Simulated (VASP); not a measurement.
# Al2In3Sb2P (P-4m2) in VASP: single point with PBE

Aim: the single point of Al2In3Sb2P with PBE.

Everything below comes from runs of VASP 6.6.1. Logs are shortened: lines on timing, memory, paths and dates and some standing lists are left out, and cuts for length are marked.

**1. The cell of the first run**

The structure is tetragonal, space group P-4m2 (No. 115). Conventional cell: a = 4.231 Å, b = 4.231 Å, c = 13.559 Å, α = 90.00°, β = 90.00°, γ = 90.00°. Al (site symmetry 2mm) has 2 P at 2.47 Å and 2 Sb at 2.65 Å within 3.3 Å. Within 3.7 Å of In (site symmetry 2mm) lie 2 Sb at 2.81 Å and 2 In at 2.95 Å. In (site symmetry -4m2) has 4 In at 2.95 Å within 3.9 Å. Sb (site symmetry 2mm) has 2 Al at 2.65 Å and 2 In at 2.81 Å within 3.5 Å. P (site symmetry -4m2) has 4 Al at 2.47 Å within 3.3 Å.

**2. Single point, PBE**

File INCAR:

```
SYSTEM = Al2In3Sb2P
PREC     = Accurate       ! precision mode
ENCUT    = 500            ! plane-wave cutoff, eV
EDIFF    = 1E-6           ! SCF threshold, eV
ISMEAR   = 0              ! smearing method
SIGMA    = 0.1            ! smearing width, eV
LREAL    = .FALSE.        ! projectors in reciprocal space
LASPH    = .TRUE.         ! aspherical terms in the spheres
NELM     = 120            ! most SCF steps
ALGO     = Normal         ! electronic algorithm
ISIF     = 2              ! what is computed and relaxed
LWAVE    = .FALSE.        ! write WAVECAR
LCHARG   = .FALSE.        ! write CHGCAR
GGA      = PE             ! functional
NBANDS   = 40             ! bands
GGA_COMPAT= .FALSE.
```

File KPOINTS:

```
regular mesh
0
G
  4 4 2
  0 0 0
```

File POSCAR:

```
Al2In3Sb2P
1.0
    4.2313458145      0.0000000000      0.0000000000
    0.0000000000      4.2313458145      0.0000000000
    0.0000000000      0.0000000000     13.5593769728
Al In Sb P
2 3 2 1
Direct
    0.5000000000      0.0000000000      0.4065286841
    0.0000000000      0.5000000000      0.5934713159
    0.0000000000      0.5000000000      0.1519433947
    0.5000000000      0.0000000000      0.8480566053
    0.0000000000      0.0000000000      0.0000000000
    0.5000000000      0.5000000000      0.2885182701
    0.5000000000      0.5000000000      0.7114817299
    0.0000000000      0.0000000000      0.5000000000
```

Potentials or basis: VASP PAW PBE potentials, release 64 (Al, In_d, Sb, P).

The run is started by

```bash
$ cat potpaw_PBE.64/Al/POTCAR potpaw_PBE.64/In_d/POTCAR potpaw_PBE.64/Sb/POTCAR potpaw_PBE.64/P/POTCAR > POTCAR
$ mpirun -np 1 vasp_std > vasp.out
```

OUTCAR:

```text
SYSTEM = Al2In3Sb2P
   PREC = Accurate
   ENCUT = 500
   EDIFF = 1E-6
   ISMEAR = 0
   LREAL = .FALSE.
   LASPH = .TRUE.
   NELM = 120
   ISIF = 2
   GGA = PE

 ion  position               nearest neighbor table
   1  0.500  0.000  0.407-   8 2.47   8 2.47   6 2.65   6 2.65
   2  0.000  0.500  0.593-   8 2.47   8 2.47   7 2.65   7 2.65
   3  0.000  0.500  0.152-   6 2.81   6 2.81   5 2.95   5 2.95
   4  0.500  0.000  0.848-   7 2.81   7 2.81   5 2.95   5 2.95
   5  0.000  0.000  0.000-   3 2.95   4 2.95   3 2.95   4 2.95
   6  0.500  0.500  0.289-   1 2.65   1 2.65   3 2.81   3 2.81
   7  0.500  0.500  0.711-   2 2.65   2 2.65   4 2.81   4 2.81
   8  0.000  0.000  0.500-   1 2.47   2 2.47   2 2.47   1 2.47

  LATTYP: Found a simple tetragonal cell.
 ALAT       =     4.2313458145
 C/A-ratio  =     3.2045069269

  Lattice vectors:

 A1 = (   4.2313458145,   0.0000000000,   0.0000000000)
 A2 = (   0.0000000000,   4.2313458145,   0.0000000000)
 A3 = (   0.0000000000,   0.0000000000,  13.5593769728)

Analysis of symmetry for initial positions (statically):
=====================================================================
 Subroutine PRICEL returns:
 Original cell was already a primitive cell.

 Routine SETGRP: Setting up the symmetry group for a
 simple tetragonal supercell.

 Subroutine GETGRP returns: Found  8 space group operations
 (whereof  8 operations were pure point group operations)
 out of a pool of 16 trial point group operations.

The static configuration has the point symmetry D_2d.

Analysis of symmetry for dynamics (positions and initial velocities):
=====================================================================
 Subroutine PRICEL returns:
 Original cell was already a primitive cell.

 Routine SETGRP: Setting up the symmetry group for a
 simple tetragonal supercell.

 Subroutine GETGRP returns: Found  8 space group operations
 (whereof  8 operations were pure point group operations)
 out of a pool of 16 trial point group operations.

The dynamic configuration has the point symmetry D_2d.

 Subroutine INISYM returns: Found  8 space group operations
 (whereof  8 operations are pure point group operations),
 and found     1 'primitive' translations

----------------------------------------------------------------------------------------

                                     Primitive cell

  volume of cell :     242.7710

  direct lattice vectors                    reciprocal lattice vectors
     4.231345815  0.000000000  0.000000000     0.236331428  0.000000000  0.000000000
     0.000000000  4.231345815  0.000000000     0.000000000  0.236331428  0.000000000
     0.000000000  0.000000000 13.559376973     0.000000000  0.000000000  0.073749701

  length of vectors
     4.231345815  4.231345815 13.559376973     0.236331428  0.236331428  0.073749701

  position of ions in fractional coordinates (direct lattice)
     0.500000000  0.000000000  0.406528684
     0.000000000  0.500000000  0.593471316
     0.000000000  0.500000000  0.151943395
     0.500000000  0.000000000  0.848056605
     0.000000000  0.000000000  0.000000000
     0.500000000  0.500000000  0.288518270
     0.500000000  0.500000000  0.711481730
     0.000000000  0.000000000  0.500000000

  ion indices of the primitive-cell ions
   primitive index   ion index
                 1           1
                 2           2
                 3           3
                 4           4
                 5           5
                 6           6
                 7           7
                 8           8

----------------------------------------------------------------------------------------

 KPOINTS: regular mesh

Automatic generation of k-mesh.
 Grid dimensions read from file:
 generate k-points for:    4    4    2

 Generating k-lattice:

  Cartesian coordinates                     Fractional coordinates (reciprocal lattice)
     0.059082857  0.000000000  0.000000000     0.250000000  0.000000000  0.000000000
     0.000000000  0.059082857  0.000000000     0.000000000  0.250000000  0.000000000
     0.000000000  0.000000000  0.036874851     0.000000000  0.000000000  0.500000000

  Length of vectors
     0.059082857  0.059082857  0.036874851

  Shift w.r.t. Gamma in fractional coordinates (k-lattice)
     0.000000000  0.000000000  0.000000000

 Subroutine IBZKPT returns following result:
 ===========================================

 Found     12 irreducible k-points:

 Following reciprocal coordinates:
            Coordinates               Weight
  0.000000  0.000000  0.000000      1.000000
  0.250000  0.000000  0.000000      4.000000
  0.500000  0.000000  0.000000      2.000000
  0.250000  0.250000  0.000000      4.000000
  0.500000  0.250000  0.000000      4.000000
  0.500000  0.500000  0.000000      1.000000
  0.000000  0.000000  0.500000      1.000000
  0.250000  0.000000  0.500000      4.000000
  0.500000  0.000000  0.500000      2.000000
  0.250000  0.250000  0.500000      4.000000
  0.500000  0.250000  0.500000      4.000000
  0.500000  0.500000  0.500000      1.000000
   k-points           NKPTS =     12   k-points in BZ     NKDIM =     12   number of bands    NBANDS=     40
   number of dos      NEDOS =    301   number of ions     NIONS =      8
   total plane-waves  NPLWV = 102400
   dimension x,y,z NGX =    32 NGY =   32 NGZ =  100
   dimension x,y,z NGXF=    64 NGYF=   64 NGZF=  200
   ions per type =               2   3   2   1
   NGX,Y,Z   is equivalent  to a cutoff of  12.57, 12.57, 12.26 a.u.
   NGXF,Y,Z  is equivalent  to a cutoff of  25.15, 25.15, 24.52 a.u.
 SYSTEM =  Al2In3Sb2P
   PREC   = accura    normal or accurate (medium, high low for compatibility)
   ISTART =      0    job   : 0-new  1-cont  2-samecut
   ICHARG =      2    charge: 1-file 2-atom 10-const
   ISPIN  =      1    spin polarized calculation?
   LNONCOLLINEAR =      F non collinear calculations
   LSORBIT =      F    spin-orbit coupling
   LASPH  =      T    aspherical Exc in radial PAW
   ENCUT  =  500.0 eV  36.75 Ry    6.06 a.u.   7.71  7.71 24.72*2*pi/ulx,y,z
   NELM   =    120;   NELMIN=  2; NELMDL= -5     # of ELM steps
   EDIFF  = 0.1E-05   stopping-criterion for ELM
   LREAL  =      F    real-space projection
   EDIFFG = 0.1E-04   stopping-criterion for IOM
   NSW    =      0    number of steps for IOM
   IBRION =     -1    ionic relax: 0-MD 1-quasi-New 2-CG
   NFREE  =      0    steps in history (QN), initial steepest desc. (CG)
   ISIF   =      2    stress and relaxation
   ISYM   =      2    0-nonsym 1-usesym 2-fastsym
   POTIM  = 0.5000    time-step for ionic-motion
   TEBEG  =    0.0;   TEEND  =   0.0 temperature during run
   PSTRESS=    0.0 pullay stress
   NELECT =      60.0000    total number of electrons
   NUPDOWN=      -1.0000    fix difference up-down
   EMIN   =  10.00;   EMAX   =-10.00  energy-range for DOS
   EFERMI =   0.00;   METHOD = LEGACY
   ISMEAR =     0;   SIGMA  =   0.10  broadening in eV -4-tet -1-fermi 0-gaus
   EFERMI_NEDOS =   21; number of points for ismear=-14 and -15
   IALGO  =     38    algorithm
   IMIX   =      4    mixing-type and parameters
     AMIX     =   0.40;   BMIX     =  1.00
     AMIX_MAG =   1.60;   BMIX_MAG =  1.00
  volume/ion in A,a.u.               =      30.35       204.79
  Fermi-wavevector in a.u.,A,eV,Ry     =   1.027369  1.941445 14.360764  1.055486
  Thomas-Fermi vector in A             =   2.161310
   LORBIT       =      0    0 simple, 1 ext, 2 COOP (PROOUT), +10 PAW based schemes
   GGA     = PE    functional components
   LHFCALC =     F    Hartree Fock is set to
   AEXX    =    0.0000 exact exchange contribution
   IVDW    =     0    specifies the selected vdW correction
   LEPSILON=     F    determine dielectric tensor
   LRPA    =     F    only Hartree local field effects (RPA)
 non-spin polarized calculation
 Gauss-broadening in eV      SIGMA  =   0.10
  energy-cutoff  :      500.00
  volume of cell :      242.77
 maximum number of plane-waves:      6202
 NGX is ok and might be reduce to    32

 number of electron      60.0000035 magnetization

 Free energy of the ion-electron system (eV)
  ---------------------------------------------------
  ext. energy  EPLUGINS =         0.00000000
  ---------------------------------------------------
  free energy    TOTEN  =       -29.23351995 eV

  energy without entropy =      -29.20040547  energy(sigma->0) =      -29.21696271

 E-fermi :   4.5498     XC(G=0):  -8.6793

 val. band max:        4.4651806221   @ k =   0.2500   0.2500   0.5000
 cond. band min:       4.5674940253   @ k =   0.5000   0.2500   0.0000
 fundamental gap:      0.1023134031
 Fermi energy:         4.5497798838

 k-point     1 :       0.0000    0.0000    0.0000
  band No.  band energies     occupation
      1      -9.9497      2.00000
      2      -9.9497      2.00000
      3      -9.8948      2.00000
      4      -9.8516      2.00000
      5      -9.7608      2.00000
      6      -9.7508      2.00000
[... 32 lines left out ...]
     39       8.0825      0.00000
     40       8.5642      0.00000

 k-point     2 :       0.2500    0.0000    0.0000
  band No.  band energies     occupation
      1      -9.9510      2.00000
      2      -9.9218      2.00000
      3      -9.8689      2.00000
      4      -9.8305      2.00000
      5      -9.7662      2.00000
      6      -9.7308      2.00000
[... 32 lines left out ...]
     39       8.9340      0.00000
     40       9.2421      0.00000

 k-point     3 :       0.5000    0.0000    0.0000
  band No.  band energies     occupation
      1      -9.9526      2.00000
      2      -9.8787      2.00000
      3      -9.8615      2.00000
      4      -9.7998      2.00000
      5      -9.7778      2.00000
      6      -9.7581      2.00000
[... 32 lines left out ...]
     39       9.0464      0.00000
     40       9.1936      0.00000

 k-point     4 :       0.2500    0.2500    0.0000
  band No.  band energies     occupation
      1      -9.9268      2.00000
      2      -9.9116      2.00000
      3      -9.8302      2.00000
      4      -9.8247      2.00000
      5      -9.7928      2.00000
      6      -9.7246      2.00000
[... 32 lines left out ...]
     39       9.0489      0.00000
     40       9.3667      0.00000
[... 256 lines left out ...]
     39       8.7248      0.00000
     40       8.7574      0.00000

 k-point    11 :       0.5000    0.2500    0.5000
  band No.  band energies     occupation
      1      -9.9205      2.00000
      2      -9.8520      2.00000
      3      -9.8498      2.00000
      4      -9.8155      2.00000
      5      -9.7829      2.00000
      6      -9.7357      2.00000
[... 32 lines left out ...]
     39       8.9330      0.00000
     40       8.9787      0.00000

 k-point    12 :       0.5000    0.5000    0.5000
  band No.  band energies     occupation
      1      -9.8608      2.00000
      2      -9.8441      2.00000
      3      -9.8441      2.00000
      4      -9.8367      2.00000
      5      -9.7728      2.00000
      6      -9.7538      2.00000
[... 32 lines left out ...]
     39       7.1808      0.00000
     40      10.1405      0.00000

------------------------ aborting loop because EDIFF is reached ----------------------------------------

  FORCE on cell =-STRESS in cart. coord.  units (eV):
  Direction    XX          YY          ZZ          XY          YZ          ZX
  --------------------------------------------------------------------------------------
  -------------------------------------------------------------------------------------
  Total        0.8590991      0.8590991      0.2839787      0.0000000     -0.0000000      0.0000000
  in kB        5.6696604      5.6696604      1.8741294      0.0000000     -0.0000000      0.0000000
  external PRESSURE =       4.4044834 kB  Pullay stress =       0.0000000 kB

 VOLUME and BASIS-vectors are now :
 -----------------------------------------------------------------------------
  energy-cutoff  :      500.00
  volume of cell :      242.77
      direct lattice vectors                 reciprocal lattice vectors
     4.231345815  0.000000000  0.000000000     0.236331428  0.000000000  0.000000000
     0.000000000  4.231345815  0.000000000     0.000000000  0.236331428  0.000000000
     0.000000000  0.000000000 13.559376973     0.000000000  0.000000000  0.073749701

 POSITION                                       TOTAL-FORCE (eV/Angst)
 -----------------------------------------------------------------------------------
      2.11567      0.00000      5.51228        -0.000000      0.000000      0.101596
      0.00000      2.11567      8.04710        -0.000000      0.000000     -0.101596
      0.00000      2.11567      2.06026        -0.000000      0.000000     -0.356115
      2.11567      0.00000     11.49912         0.000000      0.000000      0.356115
      0.00000      0.00000      0.00000        -0.000000      0.000000      0.000000
      2.11567      2.11567      3.91213        -0.000000     -0.000000      0.142790
      2.11567      2.11567      9.64725         0.000000      0.000000     -0.142790
      0.00000      0.00000      6.77969        -0.000000      0.000000      0.000000
 -----------------------------------------------------------------------------------
    total drift:                                0.000000     -0.000000      0.000000

  FREE ENERGIE OF THE ION-ELECTRON SYSTEM (eV)
  ---------------------------------------------------
  free  energy   TOTEN  =       -29.2335199547 eV

  energy  without entropy=      -29.2004054688  energy(sigma->0) =      -29.21696271
```

Run time: 1.8 min. Hardware: 1 thread of Intel Xeon (Emerald Rapids), shared host; peak memory 0.38 GiB.

Results:

```
Free energy            : -29.2335 eV
Pressure               : 0.4 GPa
Largest force          : 0.356 eV/Å
Band gap on the k mesh : zero (bands 30 and 31 overlap by 2.10 eV)
```

Forces in eV/Å, atoms in the order of the input:
```
Al   0.000  0.000  0.102
Al   0.000  0.000 -0.102
In   0.000  0.000 -0.356
In   0.000  0.000  0.356
In   0.000  0.000  0.000
Sb   0.000  0.000  0.143
Sb   0.000  0.000 -0.143
P    0.000  0.000  0.000
```

Caveat: the k points lie up to 0.37 Å⁻¹ apart, too coarse for converged energies and pressures of a metal; spin-orbit coupling is left out, which moves the levels of the heavy elements.

The gap in the log of VASP goes by the Fermi energy; the results here count the filled bands.